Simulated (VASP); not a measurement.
A run of VASP 6.6.1:

INCAR

```
ALGO     = Normal         # electronic algorithm
EDIFF    = 1E-6           # SCF threshold, eV
ENCUT    = 750            # plane-wave cutoff, eV
GGA      = PE             # functional
GGA_COMPAT= F            
ISIF     = 2              # what is computed and relaxed
ISMEAR   = 0              # smearing method
LASPH    = T              # aspherical terms in the spheres
LCHARG   = F              # write CHGCAR
LREAL    = F              # projectors in reciprocal space
LWAVE    = F              # write WAVECAR
NBANDS   = 9              # bands
NELM     = 120            # most SCF steps
PREC     = Accurate       # precision mode
SIGMA    = 0.01           # smearing width, eV
```

The input KPOINTS:

```
k-points
0
Gamma
  7 7 7
```

File POSCAR:

```
LiH
1.0
    0.0077376588      2.0132349908      1.9977147189
    2.0132349908      0.0077376588      1.9977147189
    2.0367195634      2.0367195634     -0.0157469138
Li H
1 1
Direct
    0.0000000000      0.0000000000      0.0000000000
    0.5000000000      0.5000000000      0.5000000000
```

Potentials or basis: VASP PAW PBE potentials, release 64 (Li_sv, H).

Run with:

```console
$ cat potpaw_PBE.64/Li_sv/POTCAR potpaw_PBE.64/H/POTCAR > POTCAR
$ mpirun -np 1 vasp_std > vasp.out
```

Hardware: 1 thread of Intel Xeon 8481C, with other jobs on the host.

Question: How long does it take, and how much memory?

Answer: Run time: 13 s on 1 thread of Intel Xeon 8481C (shared host), peak memory 0.16 GiB. Counts: scf iterations 10, k points 100.
